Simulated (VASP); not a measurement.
# Si16Ge (a cell with a defect) in VASP: single point with PBEsol

Aim: the single point of Si16Ge (a cell with a defect) with PBEsol.

All numbers are computed with VASP 6.6.1; they aren't measurements. Logs are shortened: lines on timing, memory, paths and dates and some standing lists are left out, and cuts for length are marked.

### 1 The cell of the first run

The cell holds a defect, 17 atoms: a = 7.679 Å, b = 7.679 Å, c = 7.679 Å, α = 60.00°, β = 60.00°, γ = 60.00°.

### 2 Single point, PBEsol

Contents of INCAR:

```
SYSTEM = Si16Ge
PREC     = Accurate       ! precision mode
ENCUT    = 520            ! plane-wave cutoff, eV
EDIFF    = 1E-7           ! SCF threshold, eV
ISMEAR   = 0              ! smearing method
SIGMA    = 0.05           ! smearing width, eV
LREAL    = Auto         
LASPH    = .True.         ! aspherical terms in the spheres
NELM     = 100            ! most SCF steps
ALGO     = Normal         ! electronic algorithm
ISIF     = 2              ! what is computed and relaxed
LWAVE    = .False.        ! write WAVECAR
LCHARG   = .False.        ! write CHGCAR
GGA      = PS             ! functional
NBANDS   = 53             ! bands
```

Contents of KPOINTS:

```
Automatic mesh
0
Gamma
  2 2 2
  0 0 0
```

Contents of POSCAR:

```
Si16Ge
1.0
    0.0000000000      5.4300000000      5.4300000000
    5.4300000000      0.0000000000      5.4300000000
    5.4300000000      5.4300000000      0.0000000000
Si Ge
16 1
Direct
    0.0002139963      0.0003292818     -0.0003018416
    0.1244061694      0.1245356354      0.1238315838
    0.0046754144      0.0048220074      0.4952186924
    0.1244008287      0.1245302947      0.6271750460
    0.0047475138      0.4959060773      0.0040467772
    0.1244705341      0.6276963168      0.1238821363
    0.0047505525      0.4958984346      0.4952258748
    0.1367907919      0.6211499079      0.6210077348
    0.4957645488      0.0048999079      0.0040536832
    0.6276008287      0.1245873849      0.1238717311
    0.4957600368      0.0048998158      0.4952114180
    0.6210170350      0.1370326888      0.6209593923
    0.4959247698      0.4960465009      0.0039765193
    0.6216208103      0.6217034991      0.1356327808
    0.5005593923      0.5008466851      0.4992267956
    0.6215983425      0.6216688766      0.6209762431
    0.7506589319      0.7510666667      0.7490618785
```

Potentials or basis: VASP PAW PBE potentials, release 64 (Si, Ge_d).

Command:

```bash
> cat potpaw_PBE.64/Si/POTCAR potpaw_PBE.64/Ge_d/POTCAR > POTCAR
> mpirun -np 1 vasp_std > vasp.out
```

OUTCAR:

```text
SYSTEM = Si16Ge
   PREC = Accurate
   ENCUT = 520
   EDIFF = 1E-7
   ISMEAR = 0
   LREAL = Auto
   LASPH = .True.
   NELM = 100
   ISIF = 2
   GGA = PS

 ion  position               nearest neighbor table
   1  0.000  0.000  1.000-   4 2.34   2 2.34  10 2.34   6 2.34
   2  0.124  0.125  0.124-   9 2.33   5 2.33   3 2.33   1 2.34
   3  0.005  0.005  0.495-   2 2.33   4 2.33  12 2.41   8 2.41  17 2.76
   4  0.124  0.125  0.627-  11 2.33   7 2.33   3 2.33   1 2.34
   5  0.005  0.496  0.004-   6 2.33   2 2.33   8 2.40  14 2.40  17 2.76
   6  0.124  0.628  0.124-   7 2.33   5 2.33  13 2.33   1 2.34
   7  0.005  0.496  0.495-   6 2.33   4 2.33   8 2.40  16 2.40  17 2.76
   8  0.137  0.621  0.621-  15 2.28   5 2.40   7 2.40   3 2.41  17 2.42
   9  0.496  0.005  0.004-  10 2.33   2 2.33  12 2.40  14 2.40  17 2.76
  10  0.628  0.125  0.124-  11 2.33   9 2.33  13 2.33   1 2.34
  11  0.496  0.005  0.495-  10 2.33   4 2.33  12 2.40  16 2.40  17 2.76
  12  0.621  0.137  0.621-  15 2.28   9 2.40  11 2.40   3 2.41  17 2.42
  13  0.496  0.496  0.004-   6 2.33  10 2.33  16 2.40  14 2.40  17 2.77
  14  0.622  0.622  0.136-  15 2.28  13 2.40   5 2.40   9 2.40  17 2.42
  15  0.501  0.501  0.499-  14 2.28  16 2.28   8 2.28  12 2.28
  16  0.622  0.622  0.621-  15 2.28  13 2.40   7 2.40  11 2.40  17 2.42
  17  0.751  0.751  0.749-  12 2.42   8 2.42  16 2.42  14 2.42   3 2.76  11 2.76   9 2.76   7 2.76
                             5 2.76  13 2.77

  LATTYP: Found a face centered cubic cell.
 ALAT       =    10.8600000000

  Lattice vectors:

 A1 = (   0.0000000000,   5.4300000000,   5.4300000000)
 A2 = (   5.4300000000,   0.0000000000,   5.4300000000)
 A3 = (   5.4300000000,   5.4300000000,   0.0000000000)

Analysis of symmetry for initial positions (statically):
=====================================================================
 Subroutine PRICEL returns:
 Original cell was already a primitive cell.

 Routine SETGRP: Setting up the symmetry group for a
 face centered cubic supercell.

 Subroutine GETGRP returns: Found  1 space group operations
 (whereof  1 operations were pure point group operations)
 out of a pool of 48 trial point group operations.

The static configuration has the point symmetry C_1 .

Analysis of symmetry for dynamics (positions and initial velocities):
=====================================================================
 Subroutine PRICEL returns:
 Original cell was already a primitive cell.

 Routine SETGRP: Setting up the symmetry group for a
 face centered cubic supercell.

 Subroutine GETGRP returns: Found  1 space group operations
[... 123 lines left out ...]
   ISYM   =      2    0-nonsym 1-usesym 2-fastsym
   POTIM  = 0.5000    time-step for ionic-motion
   TEBEG  =    0.0;   TEEND  =   0.0 temperature during run
   PSTRESS=    0.0 pullay stress
   NELECT =      78.0000    total number of electrons
   NUPDOWN=      -1.0000    fix difference up-down
   EMIN   =  10.00;   EMAX   =-10.00  energy-range for DOS
   EFERMI =   0.00;   METHOD = LEGACY
   ISMEAR =     0;   SIGMA  =   0.05  broadening in eV -4-tet -1-fermi 0-gaus
   EFERMI_NEDOS =   21; number of points for ismear=-14 and -15
   IALGO  =     38    algorithm
   IMIX   =      4    mixing-type and parameters
     AMIX     =   0.40;   BMIX     =  1.00
     AMIX_MAG =   1.60;   BMIX_MAG =  1.00
  volume/ion in A,a.u.               =      18.84       127.11
  Fermi-wavevector in a.u.,A,eV,Ry     =   1.022421  1.932096 14.222785  1.045345
  Thomas-Fermi vector in A             =   2.156100
   LORBIT       =      0    0 simple, 1 ext, 2 COOP (PROOUT), +10 PAW based schemes
   GGA     = PS    functional components
   LHFCALC =     F    Hartree Fock is set to
   AEXX    =    0.0000 exact exchange contribution
   IVDW    =     0    specifies the selected vdW correction
   LEPSILON=     F    determine dielectric tensor
   LRPA    =     F    only Hartree local field effects (RPA)
 non-spin polarized calculation
 Gauss-broadening in eV      SIGMA  =   0.05
  energy-cutoff  :      520.00
  volume of cell :      320.21
 maximum number of plane-waves:      8646
 NGX is ok and might be reduce to    60

 number of electron      77.9999998 magnetization

 Free energy of the ion-electron system (eV)
  ---------------------------------------------------
  ext. energy  EPLUGINS =         0.00000000
  ---------------------------------------------------
  free energy    TOTEN  =       -92.78725605 eV

  energy without entropy =      -92.77912770  energy(sigma->0) =      -92.78319188

 E-fermi :   6.7943     XC(G=0):  -9.8841

 val. band max:        6.5595783170   @ k =   0.0000   0.0000   0.0000
 cond. band min:       6.7945467745   @ k =   0.0000   0.0000   0.0000
 fundamental gap:      0.2349684575
 Fermi energy:         6.7943120958

 k-point     1 :       0.0000    0.0000    0.0000
  band No.  band energies     occupation
      1     -18.2735      2.00000
      2     -18.2735      2.00000
      3     -18.2735      2.00000
      4     -18.2596      2.00000
      5     -18.2595      2.00000
      6      -6.6124      2.00000
[... 421 lines left out ...]
     50      10.2127      0.00000
     51      10.2144      0.00000
 [bands above 51 left out]

------------------------ aborting loop because EDIFF is reached ----------------------------------------

  FORCE on cell =-STRESS in cart. coord.  units (eV):
  Direction    XX          YY          ZZ          XY          YZ          ZX
  --------------------------------------------------------------------------------------
  -------------------------------------------------------------------------------------
  Total        9.4512954      9.4522956      9.4139687      0.0307017     -0.0002301     -0.0038927
  in kB       47.2903401     47.2953447     47.1035724      0.1536186     -0.0011514     -0.0194773
  external PRESSURE =      47.2297524 kB  Pullay stress =       0.0000000 kB

 VOLUME and BASIS-vectors are now :
 -----------------------------------------------------------------------------
  energy-cutoff  :      520.00
  volume of cell :      320.21
      direct lattice vectors                 reciprocal lattice vectors
     0.000000000  5.430000000  5.430000000    -0.092081031  0.092081031  0.092081031
     5.430000000  0.000000000  5.430000000     0.092081031 -0.092081031  0.092081031
     5.430000000  5.430000000  0.000000000     0.092081031  0.092081031 -0.092081031

 POSITION                                       TOTAL-FORCE (eV/Angst)
 -----------------------------------------------------------------------------------
      5.43015      5.42952      0.00295        -0.000503      0.001242     -0.007544
      1.34863      1.34793      1.35175         0.008784      0.008187      0.009494
      2.71522      2.71442      0.05157        -0.000153      0.000736     -0.015175
      4.08176      4.08106      1.35170        -0.008527     -0.008866      0.009788
      2.71474      0.04775      2.71855         0.000413     -0.003292     -0.004572
      4.08107      1.34856      4.08427        -0.007131      0.006799     -0.002557
[... 9 lines left out ...]
      6.74756      6.74718      6.75094         0.005019      0.002695      0.012667
      8.14570      8.14348      8.15437        -0.003014      0.003391     -0.016678
 -----------------------------------------------------------------------------------
    total drift:                                0.000527     -0.000843      0.006994

  FREE ENERGIE OF THE ION-ELECTRON SYSTEM (eV)
  ---------------------------------------------------
  free  energy   TOTEN  =       -92.7872560545 eV

  energy  without entropy=      -92.7791276987  energy(sigma->0) =      -92.78319188
```

OSZICAR:

```text
N       E                     dE             d eps       ncg     rms          rms(c)
DAV:   1     0.379296221076E+03    0.37930E+03   -0.30154E+04  1100   0.159E+03
DAV:   2    -0.320418062976E+02   -0.41134E+03   -0.38223E+03   933   0.388E+02
DAV:   3    -0.914603077180E+02   -0.59419E+02   -0.57102E+02  1071   0.101E+02
DAV:   4    -0.945928356588E+02   -0.31325E+01   -0.30969E+01  1072   0.262E+01
DAV:   5    -0.946835315705E+02   -0.90696E-01   -0.90477E-01  1056   0.460E+00    0.147E+01
DAV:   6    -0.933530917923E+02    0.13304E+01   -0.76850E-01  1008   0.298E+00    0.875E+00
DAV:   7    -0.927864214234E+02    0.56667E+00   -0.12514E+00  1032   0.360E+00    0.600E-01
DAV:   8    -0.927866998643E+02   -0.27844E-03   -0.79005E-02  1040   0.139E+00    0.313E-01
DAV:   9    -0.927870444756E+02   -0.34461E-03   -0.37391E-03  1096   0.268E-01    0.185E-01
DAV:  10    -0.927872180041E+02   -0.17353E-03   -0.29889E-04  1248   0.113E-01    0.604E-02
DAV:  11    -0.927872549938E+02   -0.36990E-04   -0.72135E-05  1032   0.457E-02    0.147E-02
DAV:  12    -0.927872554392E+02   -0.44537E-06   -0.79817E-06  1160   0.144E-02    0.959E-03
DAV:  13    -0.927872559784E+02   -0.53922E-06   -0.20504E-06  1032   0.660E-03    0.325E-03
DAV:  14    -0.927872560545E+02   -0.76044E-07   -0.13476E-07   736   0.216E-03
   1 F= -.92787256E+02 E0= -.92783192E+02  d E =-.812836E-02
```

Wall time 4 min (1 thread of Intel Xeon (Emerald Rapids), shared host); peak memory 0.5 GiB.

Results:

| Quantity | Value |
| --- | --- |
| Free energy | -92.7873 eV |
| Pressure | 4.7 GPa |
| Largest force | 0.018 eV/Å |
| Band gap on the k mesh | zero (bands 39 and 40 overlap by 0.31 eV) |

Forces in eV/Å, atoms in the order of the input:
```
Si  -0.001  0.001 -0.008
Si   0.009  0.008  0.009
Si   0.000  0.001 -0.015
Si  -0.009 -0.009  0.010
Si   0.000 -0.003 -0.005
Si  -0.007  0.007 -0.003
Si   0.004  0.000 -0.004
Si   0.002 -0.004  0.015
Si  -0.004  0.001 -0.005
Si   0.007 -0.007 -0.003
Si  -0.001  0.005 -0.005
Si   0.001 -0.003  0.018
Si   0.000  0.001  0.002
Si  -0.004 -0.006  0.012
Si  -0.001  0.002 -0.015
Si   0.005  0.003  0.013
Ge  -0.003  0.003 -0.017
```

Levels at points of the mesh, in eV from the Fermi level:
| k point | band 35 | band 36 | band 37 | band 38 | band 39 | band 40 | band 41 | band 42 | band 43 | band 44 |
| --- | --- | --- | --- | --- | --- | --- | --- | --- | --- | --- |
| (0.00, 0.00, 0.00) | -1.67 | -0.72 | -0.72 | -0.72 | -0.24 | -0.24 | -0.23 | 0.00 | 0.00 | 0.45 |
| (0.50, 0.00, 0.00) | -1.44 | -1.44 | -1.39 | -1.38 | -0.31 | 0.53 | 0.53 | 0.86 | 0.87 | 1.26 |
| (0.00, 0.50, 0.00) | -1.44 | -1.44 | -1.39 | -1.39 | -0.31 | 0.53 | 0.53 | 0.86 | 0.87 | 1.26 |
| (0.00, 0.00, 0.50) | -1.44 | -1.44 | -1.39 | -1.38 | -0.30 | 0.52 | 0.53 | 0.87 | 0.87 | 1.26 |
| (0.50, 0.50, 0.50) | -1.44 | -1.44 | -1.39 | -1.38 | -0.30 | 0.52 | 0.53 | 0.87 | 0.87 | 1.26 |
| (0.50, 0.50, 0.00) | -2.00 | -1.99 | -1.82 | -1.26 | 0.08 | 0.81 | 1.06 | 1.07 | 1.07 | 1.94 |
| (0.00, 0.50, 0.50) | -2.00 | -2.00 | -1.82 | -1.26 | 0.07 | 0.81 | 1.06 | 1.07 | 1.07 | 1.94 |
| (0.50, 0.00, 0.50) | -2.00 | -2.00 | -1.82 | -1.26 | 0.07 | 0.81 | 1.06 | 1.07 | 1.07 | 1.94 |

Caveat: the k points lie up to 0.50 Å⁻¹ apart; the PAW data sets were made with another functional, which shifts forces and pressure a little.

The gap in the log of VASP goes by the Fermi energy; the results here count the filled bands.